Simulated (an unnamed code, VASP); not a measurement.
## Two plane-wave programs on Mn

```
Mn
1.0
     2.45183    0.00000    0.00000
    -1.22592    2.12335    0.00000
     0.00000    0.00000    8.12793
Mn
4
Direct
  0.33333 0.66667 0.13279
  0.66667 0.33333 0.63279
  0.33333 0.66667 0.36721
  0.66667 0.33333 0.86721
```

Alike in both runs: functional LDA; k mesh 18 × 18 × 6; occupations gaussian, width 0.1 eV; no spin polarisation.

The unnamed code relaxed the structure, and its values are those at the end. VASP's run is a single point on that final structure, the one shown.

|  | VASP | unnamed code |
| --- | --- | --- |
| version | VASP 6.6.1 | unnamed code |
| potentials or method | VASP PAW LDA potentials, release 64 (Mn_sv) | scalar-relativistic, plane waves, PAW |
| plane-wave cutoff (eV) | 680 | 420 |
| valence electrons in the cell | 60 | 60 |

```tsv
	VASP	unnamed code	unnamed code less VASP
gap on the k mesh at the Fermi level (eV)	none	none	-
pressure (GPa)	0.1	0.0	-0.05
rms of the force components (eV/Å)	0.106	0.000	-0.1058
```

LDA's correlation is that of Perdew and Zunger in VASP and of Perdew and Wang (1992) in the unnamed code. A gap of «none» marks a metal or a gap that the smearing closes.

Time and hardware:

- unnamed code: 16 s of wall time on 1 thread of an AMD EPYC 9R45 (Zen 5), started by `dft run input.yaml --threads 1 --pin off --max-ram 2560MiB --backend cpu --events-out ev --progress --plain --runs-dir out`.

Each time is that of a single run on a host shared with other jobs, which can slow it. The unnamed code's time covers its whole relaxation, of 4 steps. The unnamed code was a development build. These times show the scale of the cost.
